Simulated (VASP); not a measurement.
The system is Mg.

```
Mg
1.0
    -1.45642    1.45642    1.45642
     1.45642   -1.45642    1.45642
     1.45642    1.45642   -1.45642
Mg
1
Direct
  0.00000 0.00000 0.00000
```

This isn't the form of Mg at room conditions, which is hcp.

* Program: VASP 6.6.1
* Task: relaxation of cell and atoms
* Functional: PBEsol
* Potentials or basis: VASP PAW PBE potentials, release 64 (Mg)
* Cutoff: 600 eV
* k mesh: 10 × 10 × 10
* Occupations: gaussian, width 0.1 eV
* Spin: no spin polarisation

At the start: pressure 71.5 GPa; volume 12.36 Å³/atom.

Question: How do energy, volume and symmetry change on relaxing?

Answer: Over 4 steps the energy falls by 1384.1 meV/atom and the volume is 22.65 Å³/atom (+83.3 %); space group Im-3m (No. 229, to 0.1 Å) before and after.

Step by step:
| step | energy change (eV) | largest force (eV/Å) | pressure (GPa) | volume (Å³) |
| --- | --- | --- | --- | --- |
| 1 | 0.0000 | 0.0000 | 71.53 | 12.36 |
| 2 | -1.3565 | 0.0000 | -3.19 | 25.08 |
| 3 | -1.3804 | 0.0000 | 1.48 | 21.72 |
| 4 | -1.3841 | 0.0000 | -0.17 | 22.65 |

Final structure:
```
CELL_PARAMETERS angstrom
-1.78241 1.78241 1.78241
1.78241 -1.78241 1.78241
1.78241 1.78241 -1.78241
ATOMIC_POSITIONS crystal
Mg 0.00000 0.00000 0.00000
```

Caveat: the volume moved by over 15 % at a fixed basis, so the end points are rough; the PAW data sets were made with another functional, which shifts forces and pressure a little.

Timing: the PBEsol cell relaxation behind this took 12 s of wall time on one MPI rank of Intel Xeon 8481C. Command: `mpirun -np 1 vasp_std > vasp.out`. The host was shared with other jobs, which can slow a run.
